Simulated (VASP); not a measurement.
# As in VASP: single point with PBE+D3(BJ)

Aim: the single point of As with PBE+D3(BJ).

All numbers are computed with VASP 6.6.1; they aren't measurements. Logs are shortened: lines on timing, memory, paths and dates and some standing lists are left out, and cuts for length are marked.

## (1) The cell of the first run

The cell holds a slab with vacuum, 2 atoms: a = 3.571 Å, b = 3.571 Å, c = 32.345 Å, α = 90.00°, β = 90.00°, γ = 120.00°.

## (2) Single point, PBE+D3(BJ)

The input, INCAR:

```
PREC = Accurate
ENCUT = 400
EDIFF = 1E-6
ISMEAR = 0
SIGMA = 0.04
LREAL = F
LASPH = T
NELM = 120
ALGO = Normal
ISIF = 2
LWAVE = F
LCHARG = T
LDIPOL = T
IDIPOL = 3
DIPOL = 0.5 0.5 0.764
GGA = PE
IVDW = 12
LELF = T
LVHAR = T
LVACPOTAV = T
NBANDS = 12
GGA_COMPAT = F
NELMDL = -8
```

The input, KPOINTS:

```
Automatic mesh
0
Gamma
  12 12 1
```

The input, POSCAR:

```
As
1.0
    3.5708955055      0.0000000000      0.0000000000
   -1.7854477528      3.0924862220      0.0000000000
    0.0000000000      0.0000000000     32.3445944044
As
2
Direct
    0.6666666667      0.3333333333      0.7420282778
    0.0000000000      1.0000000000      0.7854267326
```

Potentials or basis: VASP PAW PBE potentials, release 64 (As).

Run with:

```console
$ cat potpaw_PBE.64/As/POTCAR > POTCAR
$ mpirun -np 1 vasp_std > vasp.out
```

OUTCAR:

```text
PREC = Accurate
   ENCUT = 400
   EDIFF = 1E-6
   ISMEAR = 0
   LREAL = F
   LASPH = T
   NELM = 120
   ISIF = 2
   GGA = PE
   IVDW = 12
   NELMDL = -8
 IVDW          = 12

 ion  position               nearest neighbor table
   1  0.667  0.333  0.742-   2 2.49   2 2.49   2 2.49
   2  0.000  0.000  0.785-   1 2.49   1 2.49   1 2.49

  LATTYP: Found a hexagonal cell.
 ALAT       =     3.5708955055
 C/A-ratio  =     9.0578383922

  Lattice vectors:

 A1 = (   3.5708955055,   0.0000000000,   0.0000000000)
 A2 = (  -1.7854477528,   3.0924862220,   0.0000000000)
 A3 = (   0.0000000000,   0.0000000000,  32.3445944044)

Analysis of symmetry for initial positions (statically):
=====================================================================
 Subroutine PRICEL returns:
 Original cell was already a primitive cell.

 Routine SETGRP: Setting up the symmetry group for a
 hexagonal supercell.

 Subroutine GETGRP returns: Found 12 space group operations
 (whereof  6 operations were pure point group operations)
 out of a pool of 24 trial point group operations.

The static configuration has the point symmetry C_3v.
 The point group associated with its full space group is D_3d.

Analysis of symmetry for dynamics (positions and initial velocities):
=====================================================================
 Subroutine PRICEL returns:
 Original cell was already a primitive cell.

 Routine SETGRP: Setting up the symmetry group for a
 hexagonal supercell.

 Subroutine GETGRP returns: Found 12 space group operations
 (whereof  6 operations were pure point group operations)
 out of a pool of 24 trial point group operations.

The dynamic configuration has the point symmetry C_3v.
 The point group associated with its full space group is D_3d.

 Subroutine INISYM returns: Found 12 space group operations
 (whereof  6 operations are pure point group operations),
 and found     1 'primitive' translations

----------------------------------------------------------------------------------------

                                     Primitive cell

  volume of cell :     357.1796

  direct lattice vectors                    reciprocal lattice vectors
     3.570895505  0.000000000  0.000000000     0.280041799  0.161682208  0.000000000
    -1.785447753  3.092486222  0.000000000     0.000000000  0.323364416  0.000000000
     0.000000000  0.000000000 32.344594404     0.000000000  0.000000000  0.030917067

  length of vectors
     3.570895505  3.570895506 32.344594404     0.323364416  0.323364416  0.030917067
[... 91 lines left out ...]
   EFERMI_NEDOS =   21; number of points for ismear=-14 and -15
   IALGO  =     38    algorithm
   IMIX   =      4    mixing-type and parameters
     AMIX     =   0.40;   BMIX     =  1.00
     AMIX_MAG =   1.60;   BMIX_MAG =  1.00
  volume/ion in A,a.u.               =     178.59      1205.18
  Fermi-wavevector in a.u.,A,eV,Ry     =   0.497103  0.939388  3.362148  0.247111
  Thomas-Fermi vector in A             =   1.503408
   LORBIT       =      0    0 simple, 1 ext, 2 COOP (PROOUT), +10 PAW based schemes
   GGA     = PE    functional components
   LHFCALC =     F    Hartree Fock is set to
   AEXX    =    0.0000 exact exchange contribution
   IVDW    =    12    specifies the selected vdW correction
   LEPSILON=     F    determine dielectric tensor
   LRPA    =     F    only Hartree local field effects (RPA)
 non-spin polarized calculation
 Gauss-broadening in eV      SIGMA  =   0.04
  energy-cutoff  :      400.00
  volume of cell :      357.18
 maximum number of plane-waves:      6536
 NGX is ok and might be reduce to    24

 number of electron      10.0000000 magnetization

 dipolmoment           0.000000      0.000000      0.000000 electrons x Angstroem

 Free energy of the ion-electron system (eV)
  ---------------------------------------------------
  ext. energy  EPLUGINS =         0.00000000
  ---------------------------------------------------
  free energy    TOTEN  =        -9.32872537 eV

  energy without entropy =       -9.32872537  energy(sigma->0) =       -9.32872537

 E-fermi :  -3.8877     XC(G=0):  -1.6499

 val. band max:       -4.0710595777   @ k =   0.0000   0.0000   0.0000
 cond. band min:      -2.5460357788   @ k =   0.3333   0.0000   0.0000
 fundamental gap:      1.5250237990
 Fermi energy:        -3.8876660062

 k-point     1 :       0.0000    0.0000    0.0000
  band No.  band energies     occupation
      1     -17.7561      2.00000
      2     -11.3926      2.00000
      3      -4.8042      2.00000
      4      -4.0711      2.00000
      5      -4.0711      2.00000
      6      -2.0436      0.00000
      7      -0.5724      0.00000
      8      -0.5724      0.00000
      9       0.6616      0.00000
     10       0.9191      0.00000
     11       1.2402      0.00000
     12       1.4225      0.00000
[... 256 lines left out ...]
 k-point    19 :       0.3333    0.3333    0.0000
  band No.  band energies     occupation
      1     -14.1142      2.00000
      2     -14.1142      2.00000
      3      -8.5926      2.00000
      4      -6.1848      2.00000
      5      -6.1848      2.00000
      6      -2.2244      0.00000
      7       0.4201      0.00000
      8       0.4201      0.00000
      9       3.9364      0.00000
     10       4.8844      0.00000
     11       4.8844      0.00000
     12       5.6654      0.00000

------------------------ aborting loop because EDIFF is reached ----------------------------------------

 vacuum level on the upper side and lower side of the slab       (xc-potential included)        -0.147        -0.141

 Edisp (eV)   -0.42349

 E8    (eV) :    -0.1922

  FORCE on cell =-STRESS in cart. coord.  units (eV):
  Direction    XX          YY          ZZ          XY          YZ          ZX
  --------------------------------------------------------------------------------------
  -------------------------------------------------------------------------------------
  Total       0.03542     0.03542     0.01763    -0.00000     0.00000    -0.00000
  in kB       0.15887     0.15887     0.07908    -0.00000     0.00000    -0.00000
  external pressure =        0.13 kB  Pullay stress =        0.00 kB

 VOLUME and BASIS-vectors are now :
 -----------------------------------------------------------------------------
  energy-cutoff  :      400.00
  volume of cell :      357.18
      direct lattice vectors                 reciprocal lattice vectors
     3.570895505  0.000000000  0.000000000     0.280041799  0.161682208  0.000000000
    -1.785447753  3.092486222  0.000000000     0.000000000  0.323364416  0.000000000
     0.000000000  0.000000000 32.344594404     0.000000000  0.000000000  0.030917067

 POSITION                                       TOTAL-FORCE (eV/Angst)
 -----------------------------------------------------------------------------------
      1.78545      1.03083     24.00060         0.000000      0.000000     -0.017634
      0.00000      0.00000     25.40431        -0.000000     -0.000000      0.017634
 -----------------------------------------------------------------------------------
    total drift:                               -0.000000      0.000000     -0.000002

  FREE ENERGIE OF THE ION-ELECTRON SYSTEM (eV)
  ---------------------------------------------------
  free  energy   TOTEN  =        -9.7522111644 eV

  energy  without entropy=       -9.7522111644  energy(sigma->0) =       -9.75221116

 vacuum level on the upper side and lower side of the slab         1.182         1.182
```

stdout:

```text
POSCAR found type information on POSCAR As
 POSCAR found :  1 types and       2 ions
 scaLAPACK will be used
 LDA part: xc-table for (Slater+PW92), standard interpolation
 POSCAR, INCAR and KPOINTS ok, starting setup
 FFT: planning ... GRIDC
 FFT: planning ... GRID_SOFT
 FFT: planning ... GRID
 WAVECAR not read
 entering main loop
```

Run time: 75 s. Hardware: 1 thread of Intel Xeon 8481C, shared host; peak memory 0.35 GiB.

Results:

| Property | Result |
| --- | --- |
| Free energy | -9.7522 eV |
| Largest force | 0.018 eV/Å |
| Band gap on the k mesh | 1.53 eV (least direct gap 2.03 eV) |
| Dispersion energy per atom | -0.212 eV |
| Ionisation potential of the upper face | 5.25 eV |

Forces in eV/Å, atoms in the order of the input:
```
As   0.000  0.000 -0.018
As   0.000  0.000  0.018
```
